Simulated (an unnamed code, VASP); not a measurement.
# Two plane-wave programs on LiBr

POSCAR

```
LiBr
1.0
    0.0000000000      2.7669606940      2.7669606940
    2.7669606940      0.0000000000      2.7669606940
    2.7669606940      2.7669606940      0.0000000000
Li Br
1 1
Direct
    0.0000000000      0.0000000000      0.0000000000
    0.5000000000      0.5000000000      0.5000000000
```

INCAR.step1

```
SYSTEM = LiBr
PREC     = Accurate       ! precision mode
ENCUT    = 650            ! plane-wave cutoff, eV
EDIFF    = 1E-5           ! SCF threshold, eV
ISMEAR   = 0              ! smearing method
SIGMA    = 0.01           ! smearing width, eV
LREAL    = .False.        ! projectors in reciprocal space
LASPH    = .True.         ! aspherical terms in the spheres
NELM     = 120            ! most SCF steps
ALGO     = Normal         ! electronic algorithm
ISIF     = 2              ! what is computed and relaxed
LWAVE    = .True.         ! write WAVECAR
LCHARG   = .False.        ! write CHGCAR
NBANDS   = 12             ! bands
GGA      = PE             ! functional
GGA_COMPAT= .False.
```

File INCAR.step2:

```
SYSTEM = LiBr
PREC     = Accurate       ! precision mode
ENCUT    = 650            ! plane-wave cutoff, eV
EDIFF    = 1E-6           ! SCF threshold, eV
ISMEAR   = 0              ! smearing method
SIGMA    = 0.01           ! smearing width, eV
LREAL    = .False.        ! projectors in reciprocal space
LASPH    = .True.         ! aspherical terms in the spheres
NELM     = 120            ! most SCF steps
ALGO     = Normal         ! electronic algorithm
ISIF     = 2              ! what is computed and relaxed
LWAVE    = .False.        ! write WAVECAR
LCHARG   = .False.        ! write CHGCAR
GGA      = PE             ! functional
LHFCALC  = .True.         ! exact exchange
HFSCREEN = 0.2079         ! screening, 1/A
PRECFOCK = Normal       
NBANDS   = 12             ! bands
ISTART   = 1            
GGA_COMPAT= .False.
```

File KPOINTS:

```
regular mesh
0
Gamma
  6 6 6
  0 0 0
```

Input for the unnamed code:

```yaml
crystal:
  lattice:
    - [0.0, 2.766960694, 2.766960694]
    - [2.766960694, 0.0, 2.766960694]
    - [2.766960694, 2.766960694, 0.0]
  atoms:
    - { symbol: Li, position: [0.0, 0.0, 0.0] }
    - { symbol: Br, position: [0.5, 0.5, 0.5] }
kpoints:
  mp_grid: { grid: [6, 6, 6] }
  band_path:
    path:
      - [0.0, 0.0, 0.0]
      - [0.5, 0.0, 0.5]
      - [0.625, 0.25, 0.625]
      - [0.375, 0.375, 0.75]
      - [0.5, 0.5, 0.5]
      - [0.5, 0.25, 0.75]
      - [-0.083333, 0.0, 0.083333]
    npoints: 1
hamiltonian:
  xc: hse06
scf:
  occupations: { method: fixed }
  n_extra_bands: 4
output:
  forces: true
  stress: true
  eigenvalues: true
  write_density: true
  write_potential: true
  elf: true
  volumetric_format: npy
```

Change from the starting cell: hydrostatic strain +1.0%.

Alike in both runs: task single point; functional HSE06; k mesh 6 × 6 × 6; no spin polarisation.

|  | VASP | unnamed code |
| --- | --- | --- |
| version | VASP 6.6.1 | unnamed code |
| potentials or method | VASP PAW PBE potentials, release 64 (Li_sv, Br) | plane waves, PAW |
| plane-wave cutoff (eV) | 650 | 420 |
| occupations | gaussian, width 0.01 eV | fixed |
| valence electrons in the cell | 10 | 10 |

The unnamed code gave:

```
gap on the k mesh at the Fermi level (eV) : 6.08
pressure (GPa)                            : -0.8
```

Problem. Which values does VASP return?

Solution. gap on the k mesh at the Fermi level (eV): 6.07; pressure (GPa): -0.9.

The unnamed code's warnings: stress exchange threshold loose, stress scf threshold loose.

Time and hardware:

|  | unnamed code | VASP |
| --- | --- | --- |
| wall time | 21 s | not given |
| run on | 4 threads | 1 core |
| processor | Intel Xeon Platinum 8259CL (Skylake/Cascade Lake) | Intel Xeon Platinum 8259CL (Skylake/Cascade Lake) |
| launch command | `dft run input.yaml --threads 4 --pin off --max-ram 4608MiB --backend cpu --events-out ev --progress --plain --runs-dir out` | `mpirun -np 1 vasp_std > vasp.out` |

Each run was timed once on a host shared with other jobs, which can slow it. A run may also have computed things that aren't shown. The unnamed code was a development build. These times show the scale of the cost.
